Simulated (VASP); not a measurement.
# Al4FeCo3 (Im-3m) in VASP: relaxation of cell and atoms with PBE

Aim: the relaxation of cell and atoms of Al4FeCo3 with PBE.

Everything below comes from runs of VASP 6.6.1. Logs are shortened: lines on timing, memory, paths and dates and some standing lists are left out, and cuts for length are marked.

### Step 1. The cell of the first run

Symmetry: Im-3m, No. 229, cubic system. The conventional cell has a = 5.708 Å, b = 5.708 Å, c = 5.708 Å, α = 90.00°, β = 90.00°, γ = 90.00°. Al (site symmetry -3m) has 2 Fe at 2.47 Å and 6 Co at 2.47 Å and 6 Al at 2.85 Å within 3.3 Å. Fe (site symmetry m-3m) has 8 Al at 2.47 Å and 6 Co at 2.85 Å within 3.3 Å. Co (site symmetry 4/mmm) has 8 Al at 2.47 Å and 2 Fe at 2.85 Å and 4 Co at 2.85 Å within 3.3 Å.

### Step 2. Relaxation of cell and atoms, PBE

Input file INCAR:

```
ALGO = Fast
EDIFF = 1E-6
EDIFFG = -0.01
ENCUT = 600
GGA = PE
IBRION = 2
ISIF = 3
ISMEAR = 0
LASPH = True
LCHARG = False
LREAL = False
LWAVE = False
NELM = 60
NSW = 100
PREC = Accurate
SIGMA = 0.1
```

Input file KPOINTS:

```
k-points
0
Gamma
  10 10 10
```

Input file POSCAR:

```
Al4FeCo3
1.0
   -2.8541907000      2.8541907000      2.8541907000
    2.8541907000     -2.8541907000      2.8541907000
    2.8541907000      2.8541907000     -2.8541907000
Al Fe Co
4 1 3
Direct
    0.0000000000      0.5000000000      0.0000000000
    0.5000000000      0.5000000000      0.5000000000
    0.0000000000      0.0000000000      0.5000000000
    0.5000000000      0.0000000000      0.0000000000
    0.0000000000      0.0000000000      0.0000000000
    0.5000000000      0.0000000000      0.5000000000
    0.5000000000      0.5000000000      0.0000000000
    0.0000000000      0.5000000000      0.5000000000
```

Potentials or basis: VASP PAW PBE potentials, release 64 (Al, Fe, Co).

Run with:

```
> cat potpaw_PBE.64/Al/POTCAR potpaw_PBE.64/Fe/POTCAR potpaw_PBE.64/Co/POTCAR > POTCAR
> mpirun -np 1 vasp_std > vasp.out
```

OUTCAR:

```text
EDIFF = 1E-6
   EDIFFG = -0.01
   ENCUT = 600
   GGA = PE
   IBRION = 2
   ISIF = 3
   ISMEAR = 0
   LASPH = True
   LREAL = False
   NELM = 60
   NSW = 100
   PREC = Accurate

 ion  position               nearest neighbor table
   1  0.000  0.500  0.000-   5 2.47   6 2.47   7 2.47   8 2.47   8 2.47   5 2.47   7 2.47   6 2.47
                             4 2.85   3 2.85   2 2.85   2 2.85   4 2.85   3 2.85
   2  0.500  0.500  0.500-   5 2.47   6 2.47   7 2.47   8 2.47   7 2.47   6 2.47   8 2.47   5 2.47
                             4 2.85   4 2.85   1 2.85   1 2.85   3 2.85   3 2.85
   3  0.000  0.000  0.500-   5 2.47   6 2.47   7 2.47   8 2.47   5 2.47   8 2.47   6 2.47   7 2.47
                             4 2.85   1 2.85   1 2.85   4 2.85   2 2.85   2 2.85
   4  0.500  0.000  0.000-   5 2.47   6 2.47   7 2.47   8 2.47   6 2.47   7 2.47   5 2.47   8 2.47
                             3 2.85   2 2.85   1 2.85   3 2.85   1 2.85   2 2.85
   5  0.000  0.000  0.000-   1 2.47   2 2.47   3 2.47   4 2.47   3 2.47   1 2.47   4 2.47   2 2.47
                             7 2.85   8 2.85   8 2.85   6 2.85   7 2.85   6 2.85
   6  0.500  0.000  0.500-   1 2.47   2 2.47   3 2.47   4 2.47   4 2.47   2 2.47   3 2.47   1 2.47
                             7 2.85   7 2.85   8 2.85   5 2.85   8 2.85   5 2.85
   7  0.500  0.500  0.000-   1 2.47   2 2.47   3 2.47   4 2.47   2 2.47   4 2.47   1 2.47   3 2.47
                             6 2.85   6 2.85   8 2.85   8 2.85   5 2.85   5 2.85
   8  0.000  0.500  0.500-   1 2.47   2 2.47   3 2.47   4 2.47   1 2.47   3 2.47   2 2.47   4 2.47
                             6 2.85   5 2.85   7 2.85   7 2.85   6 2.85   5 2.85

  LATTYP: Found a body centered cubic cell.
 ALAT       =     5.7083814000

  Lattice vectors:

 A1 = (  -2.8541907000,   2.8541907000,   2.8541907000)
 A2 = (   2.8541907000,  -2.8541907000,   2.8541907000)
 A3 = (   2.8541907000,   2.8541907000,  -2.8541907000)

Analysis of symmetry for initial positions (statically):
=====================================================================
 Subroutine PRICEL returns:
 Original cell was already a primitive cell.

 Routine SETGRP: Setting up the symmetry group for a
 body centered cubic supercell.

 Subroutine GETGRP returns: Found 48 space group operations
 (whereof 48 operations were pure point group operations)
 out of a pool of 48 trial point group operations.

The static configuration has the point symmetry O_h .

Analysis of symmetry for dynamics (positions and initial velocities):
=====================================================================
 Subroutine PRICEL returns:
 Original cell was already a primitive cell.

 Routine SETGRP: Setting up the symmetry group for a
 body centered cubic supercell.

 Subroutine GETGRP returns: Found 48 space group operations
 (whereof 48 operations were pure point group operations)
 out of a pool of 48 trial point group operations.

The dynamic configuration has the point symmetry O_h .

 Subroutine INISYM returns: Found 48 space group operations
 (whereof 48 operations are pure point group operations),
 and found     1 'primitive' translations

----------------------------------------------------------------------------------------

                                     Primitive cell

  volume of cell :      93.0056

  direct lattice vectors                    reciprocal lattice vectors
    -2.854190700  2.854190700  2.854190700     0.000000000  0.175181007  0.175181007
     2.854190700 -2.854190700  2.854190700     0.175181007  0.000000000  0.175181007
     2.854190700  2.854190700 -2.854190700     0.175181007  0.175181007  0.000000000

  length of vectors
     4.943603307  4.943603307  4.943603307     0.247743355  0.247743355  0.247743355

  position of ions in fractional coordinates (direct lattice)
     0.000000000  0.500000000  0.000000000
     0.500000000  0.500000000  0.500000000
     0.000000000  0.000000000  0.500000000
     0.500000000  0.000000000  0.000000000
     0.000000000  0.000000000  0.000000000
     0.500000000  0.000000000  0.500000000
     0.500000000  0.500000000  0.000000000
     0.000000000  0.500000000  0.500000000

  ion indices of the primitive-cell ions
   primitive index   ion index
                 1           1
                 2           2
                 3           3
                 4           4
                 5           5
                 6           6
                 7           7
                 8           8

----------------------------------------------------------------------------------------

 KPOINTS: k-points

Automatic generation of k-mesh.
 Grid dimensions read from file:
 generate k-points for:   10   10   10

 Generating k-lattice:

  Cartesian coordinates                     Fractional coordinates (reciprocal lattice)
     0.000000000  0.017518101  0.017518101     0.100000000  0.000000000  0.000000000
     0.017518101  0.000000000  0.017518101     0.000000000  0.100000000  0.000000000
     0.017518101  0.017518101  0.000000000     0.000000000  0.000000000  0.100000000

  Length of vectors
     0.024774336  0.024774336  0.024774336

  Shift w.r.t. Gamma in fractional coordinates (k-lattice)
     0.000000000  0.000000000  0.000000000

 Subroutine IBZKPT returns following result:
 ===========================================

 Found     47 irreducible k-points:

 Following reciprocal coordinates:
            Coordinates               Weight
  0.000000  0.000000  0.000000      1.000000
  0.100000  0.000000  0.000000     12.000000
  0.200000  0.000000  0.000000     12.000000
  0.300000  0.000000  0.000000     12.000000
  0.400000  0.000000  0.000000     12.000000
  0.500000  0.000000  0.000000      6.000000
[... 16 lines left out ...]
  0.300000  0.300000  0.100000      8.000000
 -0.300000  0.300000  0.100000     24.000000
 [... further k-points ...]
   k-points           NKPTS =     47   k-points in BZ     NKDIM =     47   number of bands    NBANDS=     28
   number of dos      NEDOS =    301   number of ions     NIONS =      8
   total plane-waves  NPLWV =  64000
   dimension x,y,z NGX =    40 NGY =   40 NGZ =   40
   dimension x,y,z NGXF=    80 NGYF=   80 NGZF=   80
   ions per type =               4   1   3
   NGX,Y,Z   is equivalent  to a cutoff of  13.45, 13.45, 13.45 a.u.
   NGXF,Y,Z  is equivalent  to a cutoff of  26.90, 26.90, 26.90 a.u.
 SYSTEM =  unknown system
   PREC   = accura    normal or accurate (medium, high low for compatibility)
   ISTART =      0    job   : 0-new  1-cont  2-samecut
   ICHARG =      2    charge: 1-file 2-atom 10-const
   ISPIN  =      1    spin polarized calculation?
   LNONCOLLINEAR =      F non collinear calculations
   LSORBIT =      F    spin-orbit coupling
   LASPH  =      T    aspherical Exc in radial PAW
   ENCUT  =  600.0 eV  44.10 Ry    6.64 a.u.   9.87  9.87  9.87*2*pi/ulx,y,z
   NELM   =     60;   NELMIN=  2; NELMDL= -5     # of ELM steps
   EDIFF  = 0.1E-05   stopping-criterion for ELM
   LREAL  =      F    real-space projection
   EDIFFG = -.1E-01   stopping-criterion for IOM
   NSW    =    100    number of steps for IOM
   IBRION =      2    ionic relax: 0-MD 1-quasi-New 2-CG
   NFREE  =      1    steps in history (QN), initial steepest desc. (CG)
   ISIF   =      3    stress and relaxation
   ISYM   =      2    0-nonsym 1-usesym 2-fastsym
   POTIM  = 0.5000    time-step for ionic-motion
   TEBEG  =    0.0;   TEEND  =   0.0 temperature during run
   PSTRESS=    0.0 pullay stress
   NELECT =      47.0000    total number of electrons
   NUPDOWN=      -1.0000    fix difference up-down
   EMIN   =  10.00;   EMAX   =-10.00  energy-range for DOS
   EFERMI =   0.00;   METHOD = LEGACY
   ISMEAR =     0;   SIGMA  =   0.10  broadening in eV -4-tet -1-fermi 0-gaus
   EFERMI_NEDOS =   21; number of points for ismear=-14 and -15
   IALGO  =     68    algorithm
   IMIX   =      4    mixing-type and parameters
     AMIX     =   0.40;   BMIX     =  1.00
     AMIX_MAG =   1.60;   BMIX_MAG =  1.00
  volume/ion in A,a.u.               =      11.63        78.45
  Fermi-wavevector in a.u.,A,eV,Ry     =   1.303981  2.464166 23.134876  1.700365
  Thomas-Fermi vector in A             =   2.434947
   LORBIT       =      0    0 simple, 1 ext, 2 COOP (PROOUT), +10 PAW based schemes
   GGA     = PE    functional components
   LHFCALC =     F    Hartree Fock is set to
   AEXX    =    0.0000 exact exchange contribution
   IVDW    =     0    specifies the selected vdW correction
   LEPSILON=     F    determine dielectric tensor
   LRPA    =     F    only Hartree local field effects (RPA)
 conjugate gradient relaxation of ions
 non-spin polarized calculation
 RMM-DIIS sequential band-by-band and
 Gauss-broadening in eV      SIGMA  =   0.10
  energy-cutoff  :      600.00
  volume of cell :       93.01
 maximum number of plane-waves:      3132
   NGX = 19   NGY = 19   NGZ = 19

--------------------------------------- Ionic step        1  -------------------------------------------

 number of electron      46.9999981 magnetization

 Free energy of the ion-electron system (eV)
  ---------------------------------------------------
  ext. energy  EPLUGINS =         0.00000000
  ---------------------------------------------------
  free energy    TOTEN  =       -48.77302047 eV

  energy without entropy =      -48.76153708  energy(sigma->0) =      -48.76727877

------------------------ aborting loop because EDIFF is reached ----------------------------------------

  FORCE on cell =-STRESS in cart. coord.  units (eV):
  Direction    XX          YY          ZZ          XY          YZ          ZX
  --------------------------------------------------------------------------------------
  -------------------------------------------------------------------------------------
  Total       -0.0855271     -0.0855271     -0.0855271      0.0000000      0.0000000     -0.0000000
  in kB       -1.4733486     -1.4733486     -1.4733486      0.0000000      0.0000000     -0.0000000
  external PRESSURE =      -1.4733486 kB  Pullay stress =       0.0000000 kB
[... 69 lines left out ...]
  energy  without entropy=      -48.7615232291  energy(sigma->0) =      -48.76724783

--------------------------------------- Ionic step        3  -------------------------------------------

 number of electron      46.9999981 magnetization

 Free energy of the ion-electron system (eV)
  ---------------------------------------------------
  ext. energy  EPLUGINS =         0.00000000
  ---------------------------------------------------
  free energy    TOTEN  =       -48.77303191 eV

  energy without entropy =      -48.76156068  energy(sigma->0) =      -48.76729630

 E-fermi :   9.7064     XC(G=0): -12.2457

 val. band max:        9.7017766956   @ k =  -0.3000   0.4000   0.2000
 cond. band min:       9.7107285584   @ k =  -0.3000   0.3000   0.2000
 fundamental gap:      0.0089518628
 Fermi energy:         9.7064049243

 k-point     1 :       0.0000    0.0000    0.0000
  band No.  band energies     occupation
      1      -0.9674      2.00000
      2       4.8078      2.00000
      3       4.8079      2.00000
      4       4.8079      2.00000
      5       6.9906      2.00000
      6       6.9906      2.00000
[... 733 lines left out ...]
     27      10.6144      0.00000
     28      12.6463      0.00000

 [... further k-points ...]

------------------------ aborting loop because EDIFF is reached ----------------------------------------

  FORCE on cell =-STRESS in cart. coord.  units (eV):
  Direction    XX          YY          ZZ          XY          YZ          ZX
  --------------------------------------------------------------------------------------
  -------------------------------------------------------------------------------------
  Total        0.0072924      0.0072924      0.0072924      0.0000000     -0.0000000      0.0000000
  in kB        0.1256896      0.1256896      0.1256896      0.0000000     -0.0000000      0.0000000
  external PRESSURE =       0.1256896 kB  Pullay stress =       0.0000000 kB
[... 23 lines left out ...]
  FREE ENERGIE OF THE ION-ELECTRON SYSTEM (eV)
  ---------------------------------------------------
  free  energy   TOTEN  =       -48.7730319098 eV

  energy  without entropy=      -48.7615606808  energy(sigma->0) =      -48.76729630

 reached required accuracy - stopping structural energy minimisation
```

Run time: 7.9 min. Hardware: 1 thread of AMD EPYC 9R14 (Zen 4), shared host; peak memory 0.32 GiB.

What came out:

| Quantity | Value |
| --- | --- |
| Free energy | -48.7730 eV |
| Relaxed volume | 11.62 Å³/atom |
| Relaxed cell | a = 4.943 Å, b = 4.943 Å, c = 4.943 Å, α = 109.47°, β = 109.47°, γ = 109.47° |
| Space group after relaxing (to 0.1 Å) | Im-3m (No. 229) |
| Energy gained by relaxing | 0.0 meV/atom |
| Ionic steps | 3 |
| Pressure after relaxing | 0.0 GPa |
| Band gap on the k mesh | zero (an odd number of electrons rules out a gap without spin polarisation) |

Final structure:
```xyz
8
Lattice="-2.8537 2.8537 2.8537 2.8537 -2.8537 2.8537 2.8537 2.8537 -2.8537" Properties=species:S:1:pos:R:3 pbc="T T T"
Al    1.4268   -1.4268    1.4268
Al    1.4268    1.4268    1.4268
Al    1.4268    1.4268   -1.4268
Al   -1.4268    1.4268    1.4268
Fe    0.0000    0.0000    0.0000
Co    0.0000    2.8537    0.0000
Co    0.0000    0.0000    2.8537
Co    2.8537    0.0000    0.0000
```

Caveat: the run has no spin polarisation. Spin polarisation is off, so any magnetic state and its effect on volume and gap are missing.
